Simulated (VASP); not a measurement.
# Rb (Fm-3m) in VASP: single point with LDA

Aim: the single point of Rb with LDA.

Program: VASP 6.6.1. These are calculated values, not measurements. Logs are shortened: lines on timing, memory, paths and dates and some standing lists are left out, and cuts for length are marked.

## (1) The cell of the first run

It takes space group Fm-3m (No. 225, cubic). The conventional cell has a = 6.794 Å, b = 6.794 Å, c = 6.794 Å, α = 90.00°, β = 90.00°, γ = 90.00°.

This isn't the form of Rb at room conditions, which is bcc.

## (2) Single point, LDA, non-collinear spin, zero start, spin-orbit coupling

INCAR

```
ALGO = Normal ; EDIFF = 1E-6
ENCUT = 500 ; GGA_COMPAT = F
ISIF = 2 ; ISMEAR = -1
LASPH = T ; LCHARG = F
LORBIT = 11 ; LORBMOM = T
LREAL = F ; LSORBIT = T
LWAVE = F ; MAGMOM = 0 0 0
NBANDS = 20 ; NELM = 200
PREC = Accurate ; SIGMA = 0.1
```

KPOINTS

```
k-points
0
Gamma
  8 8 8
```

POSCAR

```
Rb
1.0
    0.0000000000      3.3967937365      3.3967937365
    3.3967937365      0.0000000000      3.3967937365
    3.3967937365      3.3967937365      0.0000000000
Rb
1
Direct
    0.0000000000      0.0000000000      0.0000000000
```

Potentials or basis: VASP PAW LDA potentials, release 64 (Rb_sv).

The run is started by

```sh
cat potpaw_LDA.64/Rb_sv/POTCAR > POTCAR
mpirun -np 1 vasp_ncl > vasp.out
```

OUTCAR:

```text
EDIFF = 1E-6
   ENCUT = 500
   ISIF = 2
   ISMEAR = -1
   LASPH = T
   LORBIT = 11
   LREAL = F
   LSORBIT = T
   NELM = 200
   PREC = Accurate

 ion  position               nearest neighbor table
   1  0.000  0.000  0.000-

  LATTYP: Found a face centered cubic cell.
 ALAT       =     6.7935874730

  Lattice vectors:

 A1 = (   0.0000000000,   3.3967937365,   3.3967937365)
 A2 = (   3.3967937365,   0.0000000000,   3.3967937365)
 A3 = (   3.3967937365,   3.3967937365,   0.0000000000)

Analysis of symmetry for initial positions (statically):
=====================================================================
 Subroutine PRICEL returns:
 Original cell was already a primitive cell.

 Routine SETGRP: Setting up the symmetry group for a
 face centered cubic supercell.

 Subroutine GETGRP returns: Found 48 space group operations
 (whereof 48 operations were pure point group operations)
 out of a pool of 48 trial point group operations.

The static configuration has the point symmetry O_h .

Analysis of symmetry for dynamics (positions and initial velocities):
=====================================================================
 Subroutine PRICEL returns:
 Original cell was already a primitive cell.

 Routine SETGRP: Setting up the symmetry group for a
 face centered cubic supercell.

 Subroutine GETGRP returns: Found 48 space group operations
 (whereof 48 operations were pure point group operations)
 out of a pool of 48 trial point group operations.

The dynamic configuration has the point symmetry O_h .

Analysis of structural, dynamic, and magnetic symmetry:
=====================================================================
 Subroutine PRICEL returns:
 Original cell was already a primitive cell.

 Routine SETGRP: Setting up the symmetry group for a
 face centered cubic supercell.

 Subroutine GETGRP returns: Found 48 space group operations
 (whereof 48 operations were pure point group operations)
 out of a pool of 48 trial point group operations.

The overall configuration has the point symmetry O_h .

 Subroutine INISYM returns: Found 48 space group operations
 (whereof 48 operations are pure point group operations),
 and found     1 'primitive' translations

----------------------------------------------------------------------------------------

                                     Primitive cell

  volume of cell :      78.3858

  direct lattice vectors                    reciprocal lattice vectors
     0.000000000  3.396793736  3.396793736    -0.147197634  0.147197634  0.147197634
     3.396793736  0.000000000  3.396793736     0.147197634 -0.147197634  0.147197634
     3.396793736  3.396793736  0.000000000     0.147197634  0.147197634 -0.147197634

  length of vectors
     4.803791771  4.803791771  4.803791771     0.254953780  0.254953780  0.254953780

  position of ions in fractional coordinates (direct lattice)
     0.000000000  0.000000000  0.000000000

  ion indices of the primitive-cell ions
   primitive index   ion index
                 1           1

----------------------------------------------------------------------------------------

 KPOINTS: k-points

Automatic generation of k-mesh.
 Grid dimensions read from file:
 generate k-points for:    8    8    8

 Generating k-lattice:

  Cartesian coordinates                     Fractional coordinates (reciprocal lattice)
    -0.018399704  0.018399704  0.018399704     0.125000000  0.000000000  0.000000000
     0.018399704 -0.018399704  0.018399704     0.000000000  0.125000000  0.000000000
     0.018399704  0.018399704 -0.018399704     0.000000000  0.000000000  0.125000000

  Length of vectors
     0.031869223  0.031869223  0.031869223

[... 46 lines left out ...]
   ICHARG =      2    charge: 1-file 2-atom 10-const
   ISPIN  =      1    spin polarized calculation?
   LNONCOLLINEAR =      T non collinear calculations
   LSORBIT =      T    spin-orbit coupling
   LASPH  =      T    aspherical Exc in radial PAW
   ENCUT  =  500.0 eV  36.75 Ry    6.06 a.u.   8.76  8.76  8.76*2*pi/ulx,y,z
   NELM   =    200;   NELMIN=  2; NELMDL= -5     # of ELM steps
   EDIFF  = 0.1E-05   stopping-criterion for ELM
   LREAL  =      F    real-space projection
   EDIFFG = 0.1E-04   stopping-criterion for IOM
   NSW    =      0    number of steps for IOM
   IBRION =     -1    ionic relax: 0-MD 1-quasi-New 2-CG
   NFREE  =      0    steps in history (QN), initial steepest desc. (CG)
   ISIF   =      2    stress and relaxation
   ISYM   =      2    0-nonsym 1-usesym 2-fastsym
   POTIM  = 0.5000    time-step for ionic-motion
   TEBEG  =    0.0;   TEEND  =   0.0 temperature during run
   PSTRESS=    0.0 pullay stress
   NELECT =       9.0000    total number of electrons
   NUPDOWN=      -1.0000    fix difference up-down
   EMIN   =  10.00;   EMAX   =-10.00  energy-range for DOS
   EFERMI =   0.00;   METHOD = LEGACY
   ISMEAR =    -1;   SIGMA  =   0.10  broadening in eV -4-tet -1-fermi 0-gaus
   EFERMI_NEDOS =   21; number of points for ismear=-14 and -15
   IALGO  =     38    algorithm
   IMIX   =      4    mixing-type and parameters
     AMIX     =   0.40;   BMIX     =  1.00
     AMIX_MAG =   1.60;   BMIX_MAG =  1.00
  volume/ion in A,a.u.               =      78.39       528.97
  Fermi-wavevector in a.u.,A,eV,Ry     =   0.795689  1.503634  8.614126  0.633120
  Thomas-Fermi vector in A             =   1.902066
   LORBIT       =     11    0 simple, 1 ext, 2 COOP (PROOUT), +10 PAW based schemes
   GGA     = CA    functional components
   LHFCALC =     F    Hartree Fock is set to
   AEXX    =    0.0000 exact exchange contribution
   IVDW    =     0    specifies the selected vdW correction
   LEPSILON=     F    determine dielectric tensor
   LRPA    =     F    only Hartree local field effects (RPA)
  energy-cutoff  :      500.00
  volume of cell :       78.39
 maximum number of plane-waves:      4024
   NGX = 17   NGY = 17   NGZ = 17

 number of electron       9.0000000 magnetization       0.0000000      0.0000000      0.0000000

 number of electron       9.0000000 magnetization      -0.0000000      0.0000000      0.0000000

 number of electron       9.0000000 magnetization       0.0000000     -0.0000000     -0.0000000

 number of electron       9.0000000 magnetization      -0.0000000     -0.0000000     -0.0000000

 Free energy of the ion-electron system (eV)
  ---------------------------------------------------
  ext. energy  EPLUGINS =         0.00000000
  ---------------------------------------------------
  free energy    TOTEN  =        -1.10244159 eV

  energy without entropy =       -1.07071123  energy(sigma->0) =       -1.08657641

 E-fermi :   0.1101     XC(G=0):  -6.0706

 val. band max:       -0.0140874791   @ k =   0.3750   0.3750   0.0000
 cond. band min:       0.1928033789   @ k =   0.5000   0.0000   0.0000
 fundamental gap:      0.2068908580
 Fermi energy:         0.1101278155

 k-point     1 :       0.0000    0.0000    0.0000
  band No.  band energies     occupation
      1     -28.5820      1.00000
      2     -28.5820      1.00000
      3     -13.2567      1.00000
      4     -13.2567      1.00000
      5     -12.3740      1.00000
      6     -12.3740      1.00000
[... 541 lines left out ...]
     19       6.1099      0.00000
     20       6.1102      0.00000

 [... further k-points ...]

------------------------ aborting loop because EDIFF is reached ----------------------------------------

  FORCE on cell =-STRESS in cart. coord.  units (eV):
  Direction    XX          YY          ZZ          XY          YZ          ZX
  --------------------------------------------------------------------------------------
  -------------------------------------------------------------------------------------
  Total       -0.0130056     -0.0130056     -0.0130056      0.0000000     -0.0000000      0.0000000
  in kB       -0.2658289     -0.2658289     -0.2658289      0.0000000     -0.0000000      0.0000000
  external PRESSURE =      -0.2658289 kB  Pullay stress =       0.0000000 kB

 VOLUME and BASIS-vectors are now :
 -----------------------------------------------------------------------------
  energy-cutoff  :      500.00
  volume of cell :       78.39
      direct lattice vectors                 reciprocal lattice vectors
     0.000000000  3.396793736  3.396793736    -0.147197634  0.147197634  0.147197634
     3.396793736  0.000000000  3.396793736     0.147197634 -0.147197634  0.147197634
     3.396793736  3.396793736  0.000000000     0.147197634  0.147197634 -0.147197634

 POSITION                                       TOTAL-FORCE (eV/Angst)
 -----------------------------------------------------------------------------------
      0.00000      0.00000      0.00000         0.000000     -0.000000      0.000000
 -----------------------------------------------------------------------------------
    total drift:                                0.000000      0.000000      0.000000

  FREE ENERGIE OF THE ION-ELECTRON SYSTEM (eV)
  ---------------------------------------------------
  free  energy   TOTEN  =        -1.1024415944 eV

  energy  without entropy=       -1.0707112321  energy(sigma->0) =       -1.08657641

 orbital moment (x)

 # of ion     p       d       tot
 ----------------------------------------
  1         0.000   0.000   0.000
 ----------------------------------------
            0.000   0.000   0.000

 orbital moment (y)

 # of ion     p       d       tot
 ----------------------------------------
  1        -0.000  -0.000  -0.000
 ----------------------------------------
           -0.000  -0.000  -0.000

 orbital moment (z)

 # of ion     p       d       tot
 ----------------------------------------
  1         0.000   0.000   0.000
 ----------------------------------------
            0.000   0.000   0.000

 Spin-Orbit-Coupling matrix elements

 Ion:    1  E_soc:     -0.0579144
 l=   1
     0.0000000    -0.0096525    -0.0096525
    -0.0096525     0.0000000    -0.0096525
    -0.0096525    -0.0096525     0.0000000
 l=   2
     0.0000000     0.0000001     0.0000000     0.0000001    -0.0000000
     0.0000001     0.0000000    -0.0000000     0.0000001    -0.0000000
     0.0000000    -0.0000000     0.0000000    -0.0000000     0.0000000
     0.0000001     0.0000001    -0.0000000     0.0000000    -0.0000000
    -0.0000000    -0.0000000     0.0000000    -0.0000000     0.0000000
 l=   3
     0.0000000     0.0000000     0.0000000     0.0000000     0.0000000     0.0000000     0.0000000
     0.0000000     0.0000000     0.0000000     0.0000000     0.0000000     0.0000000     0.0000000
     0.0000000     0.0000000     0.0000000     0.0000000     0.0000000     0.0000000     0.0000000
     0.0000000     0.0000000     0.0000000     0.0000000     0.0000000     0.0000000     0.0000000
     0.0000000     0.0000000     0.0000000     0.0000000     0.0000000     0.0000000     0.0000000
     0.0000000     0.0000000     0.0000000     0.0000000     0.0000000     0.0000000     0.0000000
     0.0000000     0.0000000     0.0000000     0.0000000     0.0000000     0.0000000     0.0000000

 total charge

# of ion       s       p       d       tot
------------------------------------------
    1        1.970   5.301   0.008   7.279

 magnetization (x)

# of ion       s       p       d       tot
------------------------------------------
    1        0.000  -0.000   0.000  -0.000

 magnetization (y)

# of ion       s       p       d       tot
------------------------------------------
    1        0.000  -0.000   0.000   0.000

 magnetization (z)

# of ion       s       p       d       tot
------------------------------------------
    1       -0.000  -0.000  -0.000  -0.000
```

Wall time 70 s (1 thread of Intel Xeon 8481C, shared host); peak memory 0.31 GiB.

What came out:

| Item | Value |
| --- | --- |
| Free energy | -1.1024 eV |
| Pressure | 0.0 GPa |
| Net moment | 0.00 μB per cell |
| Valence electrons inside the program's atomic spheres | Rb 7.28 |

Moments on the atoms (μB; x, y, z):
```
Rb  0.00 0.00 0.00
```
